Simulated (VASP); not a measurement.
Write the native input for VASP 6.6.1 that does the following.

* Task: single point
* Functional: PBE
* Potentials or basis: VASP PAW PBE potentials, release 64 (Sn_d, Ge_d)
* Cutoff: 520 eV
* k mesh: 6 × 6 × 6
* Occupations: gaussian, width 0.1 eV
* Spin: no spin polarisation
* Dipole correction: no
* Further INCAR settings: ALGO = Normal; EDIFF = 1e-06; NBANDS = 51

The structure of SnGe2 lies in POSCAR:

```
SnGe2
1.0
    0.0000000000      4.2570284293      4.1768148066
    2.4452060347      0.0000000000      4.1768148066
    2.4452060347      4.2570284293      0.0000000000
Sn Ge
2 4
Direct
    0.0000000000      0.0000000000      0.0000000000
    0.2500000000      0.2500000000      0.2500000000
    0.6687903742      0.6687903742      0.3312096258
    0.3312096258      0.3312096258      0.6687903742
    0.5812096258      0.5812096258      0.9187903742
    0.9187903742      0.9187903742      0.5812096258
```

These files were run (other wordings do the same):

INCAR

```
SYSTEM = SnGe2
  PREC = Accurate
  ENCUT = 520
  EDIFF = 1E-6
  ISMEAR = 0
  SIGMA = 0.1
  LREAL = .False.
  LASPH = .True.
  NELM = 100
  ALGO = Normal
  ISIF = 2
  LWAVE = .False.
  LCHARG = .True.
  GGA = PE
  LELF = .True.
  LVHAR = .True.
  NBANDS = 51
```

KPOINTS

```
regular mesh
0
Gamma
  6 6 6
  0 0 0
```

Potentials or basis: VASP PAW PBE potentials, release 64 (Sn_d, Ge_d).

Run with:

```console
$ cat potpaw_PBE.64/Sn_d/POTCAR potpaw_PBE.64/Ge_d/POTCAR > POTCAR
$ mpirun -np 1 vasp_std > vasp.out
```

It gave:

```json
{
  "Pressure": "70.0 GPa",
  "Largest force": "0.766 eV/Å",
  "Band gap on the k mesh": "zero (bands 42 and 43 overlap by 7.35 eV)"
}
```

Caveat: the cell stands under pressure; spin-orbit coupling is left out, which moves the levels of the heavy elements.

Wall time 3.6 min on 1 thread of Intel(R) Xeon(R) Platinum 8259CL CPU @ 2.50GHz (Skylake/Cascade Lake), with other jobs on the host, peak memory 0.34 GiB.
